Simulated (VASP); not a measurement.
# TePdO in VASP: a series of runs

Runs on TePdO. Level: PBE. Tasks: single point.

Program: VASP 6.6.1. These are calculated values, not measurements. Logs are shortened: lines on timing, memory, paths and dates and some standing lists are left out, and cuts for length are marked.

### 1 The cell of the first run

The cell holds a slab with vacuum, 3 atoms: a = 3.583 Å, b = 3.583 Å, c = 29.603 Å, α = 90.00°, β = 90.00°, γ = 120.00°.

### 2 Single point, PBE

The input, INCAR:

```
SYSTEM = TePdO
ALGO = Normal ; DIPOL = 0.5 0.5 0.304
EDIFF = 1E-6 ; ENCUT = 520
GGA = PE ; IDIPOL = 3
ISIF = 2 ; ISMEAR = 0
LASPH = .TRUE. ; LCHARG = .FALSE.
LDIPOL = .TRUE. ; LREAL = .FALSE.
LWAVE = .FALSE. ; NBANDS = 18
NELM = 100 ; PREC = Accurate
SIGMA = 0.5
```

The input, KPOINTS:

```
k-points
0
G
  6 6 1
  0 0 0
```

The input, POSCAR:

```
TePdO
1.0
    3.5829981333      0.0000000000      0.0000000000
   -1.7914990667      3.1029674052      0.0000000000
    0.0000000000      0.0000000000     29.6027251312
Pd O Te
1 1 1
Direct
    0.0000000000      0.0000000000      0.3109476040
    0.3333333333      0.6666666667      0.3393902840
    0.6666666667      0.3333333333      0.2617403034
```

Potentials or basis: VASP PAW PBE potentials, release 64 (Pd, O, Te).

Run with:

```
$ cat potpaw_PBE.64/Pd/POTCAR potpaw_PBE.64/O/POTCAR potpaw_PBE.64/Te/POTCAR > POTCAR
$ mpirun -np 1 vasp_std > vasp.out
```

OUTCAR:

```text
SYSTEM = TePdO
   EDIFF = 1E-6
   ENCUT = 520
   GGA = PE
   ISIF = 2
   ISMEAR = 0
   LASPH = .TRUE.
   LREAL = .FALSE.
   NELM = 100
   PREC = Accurate

 ion  position               nearest neighbor table
   1  0.000  0.000  0.311-   2 2.23   2 2.23   2 2.23   3 2.53   3 2.53   3 2.53
   2  0.333  0.667  0.339-   1 2.23   1 2.23   1 2.23
   3  0.667  0.333  0.262-   1 2.53   1 2.53   1 2.53

  LATTYP: Found a hexagonal cell.
 ALAT       =     3.5829981333
 C/A-ratio  =     8.2619984800

  Lattice vectors:

 A1 = (   3.5829981333,   0.0000000000,   0.0000000000)
 A2 = (  -1.7914990667,   3.1029674052,   0.0000000000)
 A3 = (   0.0000000000,   0.0000000000,  29.6027251312)

Analysis of symmetry for initial positions (statically):
=====================================================================
 Subroutine PRICEL returns:
 Original cell was already a primitive cell.

 Routine SETGRP: Setting up the symmetry group for a
 hexagonal supercell.

 Subroutine GETGRP returns: Found  6 space group operations
 (whereof  6 operations were pure point group operations)
 out of a pool of 24 trial point group operations.

The static configuration has the point symmetry C_3v.

Analysis of symmetry for dynamics (positions and initial velocities):
=====================================================================
 Subroutine PRICEL returns:
 Original cell was already a primitive cell.

 Routine SETGRP: Setting up the symmetry group for a
 hexagonal supercell.

 Subroutine GETGRP returns: Found  6 space group operations
 (whereof  6 operations were pure point group operations)
 out of a pool of 24 trial point group operations.

The dynamic configuration has the point symmetry C_3v.

 Subroutine INISYM returns: Found  6 space group operations
 (whereof  6 operations are pure point group operations),
 and found     1 'primitive' translations

----------------------------------------------------------------------------------------

                                     Primitive cell

  volume of cell :     329.1209

  direct lattice vectors                    reciprocal lattice vectors
     3.582998133  0.000000000  0.000000000     0.279095875  0.161136079  0.000000000
    -1.791499067  3.102967405  0.000000000     0.000000000  0.322272157  0.000000000
     0.000000000  0.000000000 29.602725131     0.000000000  0.000000000  0.033780674

  length of vectors
     3.582998133  3.582998133 29.602725131     0.322272157  0.322272157  0.033780674

  position of ions in fractional coordinates (direct lattice)
     0.000000000  0.000000000  0.310947604
     0.333333333  0.666666667  0.339390284
     0.666666667  0.333333333  0.261740303

  ion indices of the primitive-cell ions
   primitive index   ion index
                 1           1
                 2           2
                 3           3

----------------------------------------------------------------------------------------

 KPOINTS: k-points

Automatic generation of k-mesh.
 Grid dimensions read from file:
 generate k-points for:    6    6    1

 Generating k-lattice:

  Cartesian coordinates                     Fractional coordinates (reciprocal lattice)
     0.046515979  0.026856013  0.000000000     0.166666667  0.000000000  0.000000000
     0.000000000  0.053712026  0.000000000     0.000000000  0.166666667  0.000000000
     0.000000000  0.000000000  0.033780674     0.000000000  0.000000000  1.000000000

  Length of vectors
     0.053712026  0.053712026  0.033780674

  Shift w.r.t. Gamma in fractional coordinates (k-lattice)
     0.000000000  0.000000000  0.000000000

 Subroutine IBZKPT returns following result:
 ===========================================

 Found      7 irreducible k-points:

 Following reciprocal coordinates:
            Coordinates               Weight
  0.000000  0.000000  0.000000      1.000000
  0.166667  0.000000  0.000000      6.000000
  0.333333  0.000000  0.000000      6.000000
  0.500000  0.000000  0.000000      3.000000
  0.166667  0.166667  0.000000      6.000000
  0.333333  0.166667  0.000000     12.000000
  0.333333  0.333333  0.000000      2.000000
   k-points           NKPTS =      7   k-points in BZ     NKDIM =      7   number of bands    NBANDS=     18
   number of dos      NEDOS =    301   number of ions     NIONS =      3
   total plane-waves  NPLWV = 175616
   dimension x,y,z NGX =    28 NGY =   28 NGZ =  224
   dimension x,y,z NGXF=    56 NGYF=   56 NGZF=  448
   ions per type =               1   1   1
   NGX,Y,Z   is equivalent  to a cutoff of  12.99, 12.99, 12.58 a.u.
   NGXF,Y,Z  is equivalent  to a cutoff of  25.98, 25.98, 25.16 a.u.
 SYSTEM =  TePdO
   PREC   = accura    normal or accurate (medium, high low for compatibility)
   ISTART =      0    job   : 0-new  1-cont  2-samecut
   ICHARG =      2    charge: 1-file 2-atom 10-const
   ISPIN  =      1    spin polarized calculation?
   LNONCOLLINEAR =      F non collinear calculations
   LSORBIT =      F    spin-orbit coupling
   LASPH  =      T    aspherical Exc in radial PAW
   ENCUT  =  520.0 eV  38.22 Ry    6.18 a.u.   6.66  6.66 55.04*2*pi/ulx,y,z
   NELM   =    100;   NELMIN=  2; NELMDL= -5     # of ELM steps
   EDIFF  = 0.1E-05   stopping-criterion for ELM
   LREAL  =      F    real-space projection
   EDIFFG = 0.1E-04   stopping-criterion for IOM
   NSW    =      0    number of steps for IOM
   IBRION =     -1    ionic relax: 0-MD 1-quasi-New 2-CG
   NFREE  =      0    steps in history (QN), initial steepest desc. (CG)
   ISIF   =      2    stress and relaxation
   ISYM   =      2    0-nonsym 1-usesym 2-fastsym
   POTIM  = 0.5000    time-step for ionic-motion
   TEBEG  =    0.0;   TEEND  =   0.0 temperature during run
   PSTRESS=    0.0 pullay stress
   NELECT =      22.0000    total number of electrons
   NUPDOWN=      -1.0000    fix difference up-down
   EMIN   =  10.00;   EMAX   =-10.00  energy-range for DOS
   EFERMI =   0.00;   METHOD = LEGACY
   ISMEAR =     0;   SIGMA  =   0.50  broadening in eV -4-tet -1-fermi 0-gaus
   EFERMI_NEDOS =   21; number of points for ismear=-14 and -15
   IALGO  =     38    algorithm
   IMIX   =      4    mixing-type and parameters
     AMIX     =   0.40;   BMIX     =  1.00
     AMIX_MAG =   1.60;   BMIX_MAG =  1.00
  volume/ion in A,a.u.               =     109.71       740.34
  Fermi-wavevector in a.u.,A,eV,Ry     =   0.664401  1.255537  6.006010  0.441429
  Thomas-Fermi vector in A             =   1.738078
   LORBIT       =      0    0 simple, 1 ext, 2 COOP (PROOUT), +10 PAW based schemes
   GGA     = PE    functional components
   LHFCALC =     F    Hartree Fock is set to
   AEXX    =    0.0000 exact exchange contribution
   IVDW    =     0    specifies the selected vdW correction
   LEPSILON=     F    determine dielectric tensor
   LRPA    =     F    only Hartree local field effects (RPA)
 non-spin polarized calculation
 Gauss-broadening in eV      SIGMA  =   0.50
  energy-cutoff  :      520.00
  volume of cell :      329.12
 maximum number of plane-waves:      8931
 NGX is ok and might be reduce to    28
   NGX = 13   NGY = 13   NGZ =111

 number of electron      22.0000002 magnetization

 dipolmoment           0.000000      0.000000      0.174414 electrons x Angstroem

 Free energy of the ion-electron system (eV)
  ---------------------------------------------------
  ext. energy  EPLUGINS =         0.00000000
  ---------------------------------------------------
  free energy    TOTEN  =       -13.40639920 eV

  energy without entropy =      -13.20750486  energy(sigma->0) =      -13.30695203

 E-fermi :  -3.6603     XC(G=0):  -2.1650

 val. band max:       -3.9038858382   @ k =   0.1667   0.1667   0.0000
 cond. band min:      -3.2372832411   @ k =   0.3333   0.1667   0.0000
 fundamental gap:      0.6666025971
 Fermi energy:        -3.6603470930

 k-point     1 :       0.0000    0.0000    0.0000
  band No.  band energies     occupation
      1     -20.5998      2.00000
      2     -16.4147      2.00000
      3      -8.8861      2.00000
      4      -8.8861      2.00000
      5      -8.6750      2.00000
      6      -6.8230      2.00000
      7      -6.8230      2.00000
      8      -5.8719      2.00000
      9      -4.2726      1.91670
     10      -4.0959      1.78200
     11      -4.0959      1.78200
     12      -1.0469      0.00000
     13      -1.0469      0.00000
     14      -0.1516      0.00000
     15       0.8164      0.00000
     16       1.3756      0.00000
     17       2.0537      0.00000
     18       2.9930      0.00000

 k-point     2 :       0.1667    0.0000    0.0000
  band No.  band energies     occupation
      1     -20.5270      2.00000
      2     -16.1926      2.00000
      3      -9.1293      2.00000
      4      -8.7050      2.00000
      5      -8.1568      2.00000
      6      -7.1447      2.00000
      7      -6.9765      2.00000
      8      -5.8487      2.00000
      9      -4.8047      1.99879
     10      -4.2285      1.89192
     11      -4.0099      1.67713
     12      -2.4939      0.00097
     13      -1.4249      0.00000
     14       0.3341      0.00000
     15       1.2753      0.00000
     16       1.9053      0.00000
     17       2.5029      0.00000
     18       3.3315      0.00000

 k-point     3 :       0.3333    0.0000    0.0000
  band No.  band energies     occupation
      1     -20.3951      2.00000
      2     -15.5921      2.00000
      3      -9.1815      2.00000
      4      -8.5009      2.00000
      5      -8.3878      2.00000
      6      -7.1463      2.00000
      7      -7.0070      2.00000
      8      -6.1804      2.00000
      9      -5.3995      2.00000
     10      -4.9016      1.99955
     11      -4.2502      1.90473
     12      -3.1905      0.18387
     13      -1.7604      0.00000
     14       1.4601      0.00000
     15       2.0631      0.00000
     16       2.5650      0.00000
     17       2.8534      0.00000
     18       3.3448      0.00000

 k-point     4 :       0.5000    0.0000    0.0000
  band No.  band energies     occupation
      1     -20.3368      2.00000
      2     -15.1552      2.00000
      3      -9.8771      2.00000
      4      -8.3148      2.00000
      5      -8.2101      2.00000
      6      -6.8307      2.00000
      7      -6.6427      2.00000
      8      -6.5923      2.00000
      9      -5.8874      2.00000
     10      -5.5854      2.00000
     11      -4.6075      1.99261
     12      -2.5403      0.00154
     13      -1.8078      0.00000
     14       0.8729      0.00000
     15       2.0470      0.00000
     16       3.6187      0.00000
     17       4.1576      0.00000
     18       4.7347      0.00000

 k-point     5 :       0.1667    0.1667    0.0000
  band No.  band energies     occupation
      1     -20.4268      2.00000
      2     -15.7705      2.00000
      3      -9.0697      2.00000
      4      -8.5012      2.00000
      5      -8.0286      2.00000
      6      -7.6340      2.00000
      7      -7.0139      2.00000
      8      -6.0485      2.00000
      9      -5.2911      2.00000
     10      -4.7382      1.99770
     11      -3.9039      1.50907
     12      -2.9135      0.03465
     13      -2.5718      0.00208
     14       1.1929      0.00000
     15       2.1543      0.00000
     16       2.8446      0.00000
     17       3.1245      0.00000
     18       3.8505      0.00000

 k-point     6 :       0.3333    0.1667    0.0000
  band No.  band energies     occupation
      1     -20.3389      2.00000
      2     -15.1725      2.00000
      3      -9.5011      2.00000
      4      -8.3198      2.00000
      5      -8.1864      2.00000
      6      -7.5086      2.00000
      7      -6.8359      2.00000
      8      -6.2684      2.00000
      9      -5.9581      2.00000
     10      -5.4230      2.00000
     11      -4.3247      1.93977
     12      -3.2373      0.23146
     13      -2.1937      0.00003
     14       1.6793      0.00000
     15       3.0872      0.00000
     16       3.8677      0.00000
     17       4.0255      0.00000
     18       4.5731      0.00000

 k-point     7 :       0.3333    0.3333    0.0000
  band No.  band energies     occupation
      1     -20.3144      2.00000
      2     -14.9232      2.00000
      3      -9.3890      2.00000
      4      -8.6615      2.00000
      5      -7.8839      2.00000
      6      -7.4504      2.00000
      7      -7.0977      2.00000
      8      -6.9224      2.00000
      9      -5.6508      2.00000
     10      -5.2127      1.99999
     11      -4.6879      1.99634
     12      -3.9861      1.64315
     13      -1.7324      0.00000
     14       2.0847      0.00000
     15       2.8853      0.00000
     16       4.6146      0.00000
     17       5.1645      0.00000
     18       5.6939      0.00000

------------------------ aborting loop because EDIFF is reached ----------------------------------------

 vacuum level on the upper side and lower side of the slab       (xc-potential included)         1.387        -1.401

  FORCE on cell =-STRESS in cart. coord.  units (eV):
  Direction    XX          YY          ZZ          XY          YZ          ZX
  --------------------------------------------------------------------------------------
  -------------------------------------------------------------------------------------
  Total        0.9525507      0.9525507      0.8778235     -0.0000000      0.0000000      0.0000000
  in kB        4.6370654      4.6370654      4.2732892     -0.0000000      0.0000000      0.0000000
  external PRESSURE =       4.5158066 kB  Pullay stress =       0.0000000 kB

 VOLUME and BASIS-vectors are now :
 -----------------------------------------------------------------------------
  energy-cutoff  :      520.00
  volume of cell :      329.12
      direct lattice vectors                 reciprocal lattice vectors
     3.582998133  0.000000000  0.000000000     0.279095875  0.161136079  0.000000000
    -1.791499067  3.102967405  0.000000000     0.000000000  0.322272157  0.000000000
     0.000000000  0.000000000 29.602725131     0.000000000  0.000000000  0.033780674

 POSITION                                       TOTAL-FORCE (eV/Angst)
 -----------------------------------------------------------------------------------
      0.00000      0.00000      9.20490        -0.000000      0.000000      0.653772
     -0.00000      2.06864     10.04688         0.000000     -0.000000     -0.022434
      1.79150      1.03432      7.74823         0.000000      0.000000     -0.631339
 -----------------------------------------------------------------------------------
    total drift:                               -0.000001      0.000000      0.000170

  FREE ENERGIE OF THE ION-ELECTRON SYSTEM (eV)
  ---------------------------------------------------
  free  energy   TOTEN  =       -13.4063992047 eV

  energy  without entropy=      -13.2075048642  energy(sigma->0) =      -13.30695203

 vacuum level on the upper side and lower side of the slab         3.444         0.607
```

It took 79 s on 1 thread of AMD EPYC 7R13 (Zen 3), shared host; peak memory 0.4 GiB.

What came out:

```yaml
Free_energy: -13.4064 eV
Largest_force: 0.654 eV/Å
Band_gap_on_the_k_mesh: zero (bands 11 and 12 overlap by 0.08 eV)
```

Forces in eV/Å, atoms in the order of the input:
```
Pd   0.000  0.000  0.654
O    0.000  0.000 -0.022
Te   0.000  0.000 -0.631
```

Caveat: so wide a smearing shifts energies and pressures; spin-orbit coupling is left out, which moves the levels of the heavy elements.

### 3 Single point, PBE

The input, INCAR:

```
SYSTEM = TePdO
PREC     = Accurate       ! precision mode
ENCUT    = 520            ! plane-wave cutoff, eV
EDIFF    = 1E-7           ! SCF threshold, eV
ISMEAR   = 1              ! smearing method
SIGMA    = 0.2            ! smearing width, eV
LREAL    = .FALSE.        ! projectors in reciprocal space
LASPH    = .TRUE.         ! aspherical terms in the spheres
NELM     = 100            ! most SCF steps
ALGO     = Normal         ! electronic algorithm
ISIF     = 2              ! what is computed and relaxed
LWAVE    = .FALSE.        ! write WAVECAR
LCHARG   = .FALSE.        ! write CHGCAR
LDIPOL   = .TRUE.       
IDIPOL   = 3            
DIPOL    = 0.5 0.5 0.304
GGA      = PE             ! functional
NBANDS   = 18             ! bands
```

The input, KPOINTS:

```
regular mesh
0
G
  6 6 1
  0 0 0
```

POSCAR is that of step 2.

Potentials or basis: VASP PAW PBE potentials, release 64 (Pd, O, Te).

Run with:

```
$ cat potpaw_PBE.64/Pd/POTCAR potpaw_PBE.64/O/POTCAR potpaw_PBE.64/Te/POTCAR > POTCAR
$ mpirun -np 1 vasp_std > vasp.out
```

Run time: 87 s. Hardware: 1 thread of AMD EPYC 7R13 (Zen 3), shared host; peak memory 0.42 GiB.

Results (log left out):

```yaml
Free_energy: -13.3219 eV
Largest_force: 0.414 eV/Å
Band_gap_on_the_k_mesh: zero (bands 11 and 12 overlap by 0.11 eV)
```

Forces in eV/Å, atoms in the order of the input:
```
Pd   0.000  0.000  0.387
O    0.000  0.000  0.027
Te   0.000  0.000 -0.414
```

Levels at points of the mesh, in eV from the Fermi level:
```
           k point  band 9  band 10  band 11  band 12  band 13  band 14
(0.00, 0.00, 0.00)   -0.40    -0.24    -0.24     2.76     2.76     3.63
(0.50, 0.00, 0.00)   -2.06    -1.74    -0.74     1.28     2.01     4.67
```

Caveat: spin-orbit coupling is left out, which moves the levels of the heavy elements.

### 4 Single point, PBE

The input, INCAR:

```
SYSTEM = TePdO
  PREC = Accurate
  ENCUT = 520
  EDIFF = 1E-6
  ISMEAR = -1
  SIGMA = 0.2
  LREAL = .FALSE.
  LASPH = .TRUE.
  NELM = 80
  ALGO = Normal
  ISIF = 2
  LWAVE = .FALSE.
  LCHARG = .TRUE.
  LDIPOL = .TRUE.
  IDIPOL = 3
  DIPOL = 0.5 0.5 0.304
  GGA = PE
  LELF = .TRUE.
  LVHAR = .TRUE.
  LVACPOTAV = .TRUE.
  NBANDS = 18
```

The input, KPOINTS:

```
Automatic mesh
0
G
  6 6 1
  0 0 0
```

POSCAR is that of step 3.

Run with:

```
$ cat potpaw_PBE.64/Pd/POTCAR potpaw_PBE.64/O/POTCAR potpaw_PBE.64/Te/POTCAR > POTCAR
$ mpirun -np 1 vasp_std > vasp.out
```

Run time: 89 s. Hardware: 1 thread of AMD EPYC 7R13 (Zen 3), shared host; peak memory 0.4 GiB.

Results (log left out):

| Property | Result |
| --- | --- |
| Free energy | -13.4174 eV |
| Largest force | 0.651 eV/Å |
| Band gap on the k mesh | zero (bands 11 and 12 overlap by 0.08 eV) |

Forces on the atoms (eV/Å):
```
Pd   0.000  0.000  0.651
O    0.000  0.000 -0.022
Te   0.000  0.000 -0.629
```

Levels at points of the mesh, in eV from the Fermi level:
```csv
k point,band 7,band 8,band 9,band 10,band 11,band 12,band 13,band 14,band 15,band 16
"(0.00, 0.00, 0.00)",-3.16,-2.21,-0.61,-0.43,-0.43,2.61,2.61,3.51,4.48,5.04
"(0.50, 0.00, 0.00)",-2.98,-2.93,-2.23,-1.92,-0.95,1.12,1.85,4.53,5.71,7.28
```

Caveat: spin-orbit coupling is left out, which moves the levels of the heavy elements.

(Part 1 of 2 ends here.)
